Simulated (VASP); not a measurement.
# Dy3O2 (P4/mmm) in VASP: further runs

The runs below take Dy3O2 through single point, with PBE.

Everything below comes from runs of VASP 6.6.1. Logs are shortened: lines on timing, memory, paths and dates and some standing lists are left out, and cuts for length are marked.

**1. The cell of the first run**

Symmetry: P4/mmm, No. 123, tetragonal system. The conventional cell has a = 5.020 Å, b = 5.020 Å, c = 3.681 Å, α = 90.00°, β = 90.00°, γ = 90.00°. Within 3.3 Å of Dy (site symmetry 4/mmm) lie 4 Dy at 2.51 Å. Dy (site symmetry mmm) has 2 Dy at 2.51 Å and 6 O at 2.51 to 3.11 Å within 3.3 Å. O (site symmetry 4/mmm) has 2 O at 1.84 Å within 2.4 Å. O (site symmetry 4/mmm) has 2 O at 1.84 Å within 2.4 Å.

The cell was built from a structure type or drawn by symmetry, and may not be a known phase.

**2. Single point, PBE**

The input, INCAR:

```
SYSTEM = Dy3O2
ALGO = Normal
EDIFF = 1E-6
ENCUT = 600
GGA = PE
GGA_COMPAT = .FALSE.
ISIF = 2
ISMEAR = 0
LASPH = .TRUE.
LCHARG = .TRUE.
LELF = .TRUE.
LMAXMIX = 6
LREAL = .FALSE.
LVHAR = .TRUE.
LWAVE = .FALSE.
NBANDS = 28
NELM = 200
PREC = Accurate
SIGMA = 0.1
```

The input, KPOINTS:

```
k-points
0
G
  4 4 6
  0 0 0
```

The input, POSCAR:

```
Dy3O2
1.0
    5.0200864800      0.0000000000      0.0000000000
    0.0000000000      5.0200864800      0.0000000000
    0.0000000000      0.0000000000      3.6807533900
Dy O
3 2
Direct
    0.5000000000      0.5000000000      0.5000000000
    0.0000000000      0.5000000000      0.5000000000
    0.5000000000      0.0000000000      0.5000000000
    0.0000000000      0.0000000000      0.0000000000
    0.0000000000      0.0000000000      0.5000000000
```

Potentials or basis: VASP PAW PBE potentials, release 64 (Dy_3, O), 4f in core.

On the command line:

```sh
> cat potpaw_PBE.64/Dy_3/POTCAR potpaw_PBE.64/O/POTCAR > POTCAR
> mpirun -np 1 vasp_std > vasp.out
```

OUTCAR:

```text
SYSTEM = Dy3O2
   EDIFF = 1E-6
   ENCUT = 600
   GGA = PE
   ISIF = 2
   ISMEAR = 0
   LASPH = .TRUE.
   LREAL = .FALSE.
   NELM = 200
   PREC = Accurate

 ion  position               nearest neighbor table
   1  0.500  0.500  0.500-   2 2.51   3 2.51   3 2.51   2 2.51
   2  0.000  0.500  0.500-   1 2.51   5 2.51   5 2.51   1 2.51   3 3.55   3 3.55   3 3.55   3 3.55

   3  0.500  0.000  0.500-   1 2.51   5 2.51   1 2.51   5 2.51   2 3.55   2 3.55   2 3.55   2 3.55

   4  0.000  0.000  0.000-   5 1.84   5 1.84
   5  0.000  0.000  0.500-   4 1.84   4 1.84   2 2.51   3 2.51   2 2.51   3 2.51

  LATTYP: Found a simple tetragonal cell.
 ALAT       =     5.0200864800
 C/A-ratio  =     0.7332051758

  Lattice vectors:

 A1 = (   5.0200864800,   0.0000000000,   0.0000000000)
 A2 = (   0.0000000000,   5.0200864800,   0.0000000000)
 A3 = (   0.0000000000,   0.0000000000,   3.6807533900)

Analysis of symmetry for initial positions (statically):
=====================================================================
 Subroutine PRICEL returns:
 Original cell was already a primitive cell.

 Routine SETGRP: Setting up the symmetry group for a
 simple tetragonal supercell.

 Subroutine GETGRP returns: Found 16 space group operations
 (whereof 16 operations were pure point group operations)
 out of a pool of 16 trial point group operations.

The static configuration has the point symmetry D_4h.

Analysis of symmetry for dynamics (positions and initial velocities):
=====================================================================
 Subroutine PRICEL returns:
 Original cell was already a primitive cell.

 Routine SETGRP: Setting up the symmetry group for a
 simple tetragonal supercell.

 Subroutine GETGRP returns: Found 16 space group operations
 (whereof 16 operations were pure point group operations)
 out of a pool of 16 trial point group operations.

The dynamic configuration has the point symmetry D_4h.

 Subroutine INISYM returns: Found 16 space group operations
 (whereof 16 operations are pure point group operations),
 and found     1 'primitive' translations

----------------------------------------------------------------------------------------

                                     Primitive cell

  volume of cell :      92.7597

  direct lattice vectors                    reciprocal lattice vectors
     5.020086480  0.000000000  0.000000000     0.199199756  0.000000000  0.000000000
     0.000000000  5.020086480  0.000000000     0.000000000  0.199199756  0.000000000
     0.000000000  0.000000000  3.680753390     0.000000000  0.000000000  0.271683510

  length of vectors
     5.020086480  5.020086480  3.680753390     0.199199756  0.199199756  0.271683510

  position of ions in fractional coordinates (direct lattice)
     0.500000000  0.500000000  0.500000000
     0.000000000  0.500000000  0.500000000
     0.500000000  0.000000000  0.500000000
     0.000000000  0.000000000  0.000000000
     0.000000000  0.000000000  0.500000000

  ion indices of the primitive-cell ions
   primitive index   ion index
                 1           1
                 2           2
                 3           3
                 4           4
                 5           5

----------------------------------------------------------------------------------------

 KPOINTS: k-points

Automatic generation of k-mesh.
 Grid dimensions read from file:
 generate k-points for:    4    4    6

 Generating k-lattice:

  Cartesian coordinates                     Fractional coordinates (reciprocal lattice)
     0.049799939  0.000000000  0.000000000     0.250000000  0.000000000  0.000000000
     0.000000000  0.049799939  0.000000000     0.000000000  0.250000000  0.000000000
     0.000000000  0.000000000  0.045280585     0.000000000  0.000000000  0.166666667

  Length of vectors
     0.049799939  0.049799939  0.045280585

  Shift w.r.t. Gamma in fractional coordinates (k-lattice)
     0.000000000  0.000000000  0.000000000

 Subroutine IBZKPT returns following result:
 ===========================================

 Found     24 irreducible k-points:

 Following reciprocal coordinates:
            Coordinates               Weight
  0.000000  0.000000  0.000000      1.000000
  0.250000  0.000000  0.000000      4.000000
  0.500000  0.000000  0.000000      2.000000
  0.250000  0.250000  0.000000      4.000000
  0.500000  0.250000  0.000000      4.000000
  0.500000  0.500000  0.000000      1.000000
[... 16 lines left out ...]
  0.500000  0.250000  0.500000      4.000000
  0.500000  0.500000  0.500000      1.000000
   k-points           NKPTS =     24   k-points in BZ     NKDIM =     24   number of bands    NBANDS=     28
   number of dos      NEDOS =    301   number of ions     NIONS =      5
   total plane-waves  NPLWV =  48000
   dimension x,y,z NGX =    40 NGY =   40 NGZ =   30
   dimension x,y,z NGXF=    80 NGYF=   80 NGZF=   60
   ions per type =               3   2
   NGX,Y,Z   is equivalent  to a cutoff of  13.25, 13.25, 13.55 a.u.
   NGXF,Y,Z  is equivalent  to a cutoff of  26.49, 26.49, 27.10 a.u.
 SYSTEM =  Dy3O2
   PREC   = accura    normal or accurate (medium, high low for compatibility)
   ISTART =      0    job   : 0-new  1-cont  2-samecut
   ICHARG =      2    charge: 1-file 2-atom 10-const
   ISPIN  =      1    spin polarized calculation?
   LNONCOLLINEAR =      F non collinear calculations
   LSORBIT =      F    spin-orbit coupling
   LASPH  =      T    aspherical Exc in radial PAW
   ENCUT  =  600.0 eV  44.10 Ry    6.64 a.u.  10.03 10.03  7.35*2*pi/ulx,y,z
   NELM   =    200;   NELMIN=  2; NELMDL= -5     # of ELM steps
   EDIFF  = 0.1E-05   stopping-criterion for ELM
   LREAL  =      F    real-space projection
   EDIFFG = 0.1E-04   stopping-criterion for IOM
   NSW    =      0    number of steps for IOM
   IBRION =     -1    ionic relax: 0-MD 1-quasi-New 2-CG
   NFREE  =      0    steps in history (QN), initial steepest desc. (CG)
   ISIF   =      2    stress and relaxation
   ISYM   =      2    0-nonsym 1-usesym 2-fastsym
   POTIM  = 0.5000    time-step for ionic-motion
   TEBEG  =    0.0;   TEEND  =   0.0 temperature during run
   PSTRESS=    0.0 pullay stress
   NELECT =      39.0000    total number of electrons
   NUPDOWN=      -1.0000    fix difference up-down
   EMIN   =  10.00;   EMAX   =-10.00  energy-range for DOS
   EFERMI =   0.00;   METHOD = LEGACY
   ISMEAR =     0;   SIGMA  =   0.10  broadening in eV -4-tet -1-fermi 0-gaus
   EFERMI_NEDOS =   21; number of points for ismear=-14 and -15
   IALGO  =     38    algorithm
   IMIX   =      4    mixing-type and parameters
     AMIX     =   0.40;   BMIX     =  1.00
     AMIX_MAG =   1.60;   BMIX_MAG =  1.00
  volume/ion in A,a.u.               =      18.55       125.19
  Fermi-wavevector in a.u.,A,eV,Ry     =   1.226432  2.317620 20.464991  1.504134
  Thomas-Fermi vector in A             =   2.361433
   LORBIT       =      0    0 simple, 1 ext, 2 COOP (PROOUT), +10 PAW based schemes
   GGA     = PE    functional components
   LHFCALC =     F    Hartree Fock is set to
   AEXX    =    0.0000 exact exchange contribution
   IVDW    =     0    specifies the selected vdW correction
   LEPSILON=     F    determine dielectric tensor
   LRPA    =     F    only Hartree local field effects (RPA)
 non-spin polarized calculation
 Gauss-broadening in eV      SIGMA  =   0.10
  energy-cutoff  :      600.00
  volume of cell :       92.76
 maximum number of plane-waves:      3112
   NGX = 21   NGY = 21   NGZ = 15

 number of electron      39.0000002 magnetization

 Free energy of the ion-electron system (eV)
  ---------------------------------------------------
  ext. energy  EPLUGINS =         0.00000000
  ---------------------------------------------------
  free energy    TOTEN  =       -20.86793030 eV

  energy without entropy =      -20.84386349  energy(sigma->0) =      -20.85589689

 E-fermi :   3.8471     XC(G=0): -10.6648

 val. band max:        3.8172873743   @ k =   0.2500   0.0000   0.1667
 cond. band min:       3.8505530122   @ k =   0.5000   0.2500   0.0000
 fundamental gap:      0.0332656379
 Fermi energy:         3.8470612721

 k-point     1 :       0.0000    0.0000    0.0000
  band No.  band energies     occupation
      1     -22.1458      2.00000
      2     -22.1458      2.00000
      3     -19.6648      2.00000
      4     -19.3839      2.00000
      5     -19.3839      2.00000
      6     -19.3500      2.00000
[... 20 lines left out ...]
     27       8.0569      0.00000
     28       8.0570      0.00000

 k-point     2 :       0.2500    0.0000    0.0000
  band No.  band energies     occupation
      1     -22.1284      2.00000
      2     -21.5588      2.00000
      3     -19.6055      2.00000
      4     -19.4975      2.00000
      5     -19.4072      2.00000
      6     -19.3634      2.00000
[... 20 lines left out ...]
     27       7.7595      0.00000
     28       7.7896      0.00000

 k-point     3 :       0.5000    0.0000    0.0000
  band No.  band energies     occupation
      1     -22.1107      2.00000
      2     -20.1996      2.00000
      3     -19.9747      2.00000
      4     -19.5270      2.00000
      5     -19.4309      2.00000
      6     -19.3920      2.00000
[... 20 lines left out ...]
     27       7.5276      0.00000
     28       7.7036      0.00000

 k-point     4 :       0.2500    0.2500    0.0000
  band No.  band energies     occupation
      1     -21.5551      2.00000
      2     -21.5218      2.00000
      3     -19.7064      2.00000
      4     -19.5453      2.00000
      5     -19.3702      2.00000
      6     -19.2946      2.00000
[... 578 lines left out ...]
     27       8.4532      0.00000
     28       8.4741      0.00000

 k-point    23 :       0.5000    0.2500    0.5000
  band No.  band energies     occupation
      1     -21.4885      2.00000
      2     -20.1742      2.00000
      3     -19.8858      2.00000
      4     -19.7197      2.00000
      5     -19.6355      2.00000
      6     -19.4962      2.00000
[... 20 lines left out ...]
     27       7.8210      0.00000
     28       8.6161      0.00000

 k-point    24 :       0.5000    0.5000    0.5000
  band No.  band energies     occupation
      1     -20.2297      2.00000
      2     -20.1175      2.00000
      3     -19.8661      2.00000
      4     -19.6316      2.00000
      5     -19.6316      2.00000
      6     -19.5371      2.00000
[... 20 lines left out ...]
     27       8.3551      0.00000
     28       8.8737      0.00000

------------------------ aborting loop because EDIFF is reached ----------------------------------------

  FORCE on cell =-STRESS in cart. coord.  units (eV):
  Direction    XX          YY          ZZ          XY          YZ          ZX
  --------------------------------------------------------------------------------------
  -------------------------------------------------------------------------------------
  Total        7.5308977      7.5308977      1.1613046      0.0000000      0.0000000     -0.0000000
  in kB      130.0763119    130.0763119     20.0584611      0.0000000      0.0000000     -0.0000000
  external PRESSURE =      93.4036950 kB  Pullay stress =       0.0000000 kB

 VOLUME and BASIS-vectors are now :
 -----------------------------------------------------------------------------
  energy-cutoff  :      600.00
  volume of cell :       92.76
      direct lattice vectors                 reciprocal lattice vectors
     5.020086480  0.000000000  0.000000000     0.199199756  0.000000000  0.000000000
     0.000000000  5.020086480  0.000000000     0.000000000  0.199199756  0.000000000
     0.000000000  0.000000000  3.680753390     0.000000000  0.000000000  0.271683510

 POSITION                                       TOTAL-FORCE (eV/Angst)
 -----------------------------------------------------------------------------------
      2.51004      2.51004      1.84038         0.000000      0.000000      0.000000
      0.00000      2.51004      1.84038         0.000000      0.000000      0.000000
      2.51004      0.00000      1.84038         0.000000      0.000000      0.000000
      0.00000      0.00000      0.00000         0.000000      0.000000      0.000000
      0.00000      0.00000      1.84038         0.000000      0.000000      0.000000
 -----------------------------------------------------------------------------------
    total drift:                               -0.000000      0.000000     -0.000000

  FREE ENERGIE OF THE ION-ELECTRON SYSTEM (eV)
  ---------------------------------------------------
  free  energy   TOTEN  =       -20.8679302971 eV

  energy  without entropy=      -20.8438634921  energy(sigma->0) =      -20.85589689
```

Wall time 68 s (1 thread of Intel Xeon Platinum 8124M at 3.00GHz (Skylake/Cascade Lake), shared host); peak memory 0.24 GiB.

Results:

| Item | Value |
| --- | --- |
| Free energy | -20.8679 eV |
| Pressure | 9.3 GPa |
| Band gap on the k mesh | zero (an odd number of electrons rules out a gap without spin polarisation) |

Stress tensor (GPa, compression positive):
```
13.01  0.00  0.00
 0.00 13.01  0.00
 0.00  0.00  2.01
```

Caveat: the cell stands under pressure; spin-orbit coupling is left out, which moves the levels of the heavy elements; the 4f electrons are frozen in the core, so they carry no moment and show no levels; an odd number of electrons without spin polarisation forces a metal; a magnetic or distorted state may lie lower; the run has no spin polarisation.

**3. Single point, PBE**

This run uses another cell than the first one, of 22.03 Å³/atom.

The input, INCAR:

```
PREC     = Accurate       # precision mode
ENCUT    = 600            # plane-wave cutoff, eV
EDIFF    = 1E-6           # SCF threshold, eV
ISMEAR   = 0              # smearing method
SIGMA    = 0.1            # smearing width, eV
LREAL    = False          # projectors in reciprocal space
LASPH    = True           # aspherical terms in the spheres
NELM     = 200            # most SCF steps
ALGO     = Normal         # electronic algorithm
ISIF     = 2              # what is computed and relaxed
LWAVE    = False          # write WAVECAR
LCHARG   = False          # write CHGCAR
GGA      = PE             # functional
NBANDS   = 28             # bands
GGA_COMPAT= False        
LMAXMIX  = 6              # l up to which the mixer works
```

The input, KPOINTS:

```
Automatic mesh
0
Gamma
  4 4 6
```

Edit POSCAR of step 2 so:

```diff
@@ -2,5 +2,5 @@
 1.0
-    5.0200864800      0.0000000000      0.0000000000
-    0.0000000000      5.0200864800      0.0000000000
-    0.0000000000      0.0000000000      3.6807533900
+    5.4680380169      0.0000000000      0.0000000000
+    0.0000000000      5.4680380169      0.0000000000
+    0.0000000000      0.0000000000      3.6839124149
 Dy O
```

Potentials or basis: VASP PAW PBE potentials, release 64 (Dy_3, O), 4f in core.

On the command line:

```sh
> cat potpaw_PBE.64/Dy_3/POTCAR potpaw_PBE.64/O/POTCAR > POTCAR
> mpirun -np 1 vasp_std > vasp.out
```

OUTCAR:

```text
PREC = Accurate
   ENCUT = 600
   EDIFF = 1E-6
   ISMEAR = 0
   LREAL = False
   LASPH = True
   NELM = 200
   ISIF = 2
   GGA = PE

 ion  position               nearest neighbor table
   1  0.500  0.500  0.500-   2 2.73   3 2.73   3 2.73   2 2.73
   2  0.000  0.500  0.500-   1 2.73   5 2.73   5 2.73   1 2.73
   3  0.500  0.000  0.500-   1 2.73   5 2.73   1 2.73   5 2.73
   4  0.000  0.000  0.000-   5 1.84   5 1.84
   5  0.000  0.000  0.500-   4 1.84   4 1.84   2 2.73   3 2.73   2 2.73   3 2.73

  LATTYP: Found a simple tetragonal cell.
 ALAT       =     5.4680380169
 C/A-ratio  =     0.6737174108

  Lattice vectors:

 A1 = (   5.4680380169,   0.0000000000,   0.0000000000)
 A2 = (   0.0000000000,   5.4680380169,   0.0000000000)
 A3 = (   0.0000000000,   0.0000000000,   3.6839124149)

Analysis of symmetry for initial positions (statically):
=====================================================================
 Subroutine PRICEL returns:
 Original cell was already a primitive cell.

 Routine SETGRP: Setting up the symmetry group for a
 simple tetragonal supercell.

[... 171 lines left out ...]

 E-fermi :   2.7754     XC(G=0):  -9.9177

 val. band max:        2.7641453048   @ k =   0.2500   0.2500   0.1667
 cond. band min:       2.7881220338   @ k =   0.5000   0.0000   0.3333
 fundamental gap:      0.0239767290
 Fermi energy:         2.7754318547

 k-point     1 :       0.0000    0.0000    0.0000
  band No.  band energies     occupation
      1     -22.1108      2.00000
      2     -22.1108      2.00000
      3     -20.7688      2.00000
      4     -20.6678      2.00000
      5     -20.6338      2.00000
      6     -20.6338      2.00000
[... 733 lines left out ...]
     27       5.7463      0.00000
     28       6.3700      0.00000

------------------------ aborting loop because EDIFF is reached ----------------------------------------

  FORCE on cell =-STRESS in cart. coord.  units (eV):
  Direction    XX          YY          ZZ          XY          YZ          ZX
  --------------------------------------------------------------------------------------
  -------------------------------------------------------------------------------------
  Total        0.4467817      0.4467817     -0.0275525      0.0000000      0.0000000      0.0000000
  in kB        6.4988068      6.4988068     -0.4007739      0.0000000      0.0000000      0.0000000
  external PRESSURE =       4.1989466 kB  Pullay stress =       0.0000000 kB

 VOLUME and BASIS-vectors are now :
 -----------------------------------------------------------------------------
  energy-cutoff  :      600.00
  volume of cell :      110.15
      direct lattice vectors                 reciprocal lattice vectors
     5.468038017  0.000000000  0.000000000     0.182880952  0.000000000  0.000000000
     0.000000000  5.468038017  0.000000000     0.000000000  0.182880952  0.000000000
     0.000000000  0.000000000  3.683912415     0.000000000  0.000000000  0.271450536

 POSITION                                       TOTAL-FORCE (eV/Angst)
 -----------------------------------------------------------------------------------
      2.73402      2.73402      1.84196         0.000000      0.000000      0.000000
      0.00000      2.73402      1.84196         0.000000      0.000000      0.000000
      2.73402      0.00000      1.84196         0.000000      0.000000      0.000000
      0.00000      0.00000      0.00000         0.000000      0.000000      0.000000
      0.00000      0.00000      1.84196         0.000000      0.000000      0.000000
 -----------------------------------------------------------------------------------
    total drift:                                0.000000      0.000000     -0.000000

  FREE ENERGIE OF THE ION-ELECTRON SYSTEM (eV)
  ---------------------------------------------------
  free  energy   TOTEN  =       -21.5003444400 eV

  energy  without entropy=      -21.4667892772  energy(sigma->0) =      -21.48356686
```

It took 95 s on 1 thread of Intel Xeon Platinum 8124M at 3.00GHz (Skylake/Cascade Lake), shared host; peak memory 0.28 GiB.

What came out:

```yaml
Free_energy: -21.5003 eV
Pressure: 0.4 GPa
Band_gap_on_the_k_mesh: zero (an odd number of electrons rules out a gap without spin polarisation)
```

Caveat: spin-orbit coupling is left out, which moves the levels of the heavy elements; the 4f electrons are frozen in the core, so they carry no moment and show no levels; an odd number of electrons without spin polarisation forces a metal; a magnetic or distorted state may lie lower; the run has no spin polarisation.
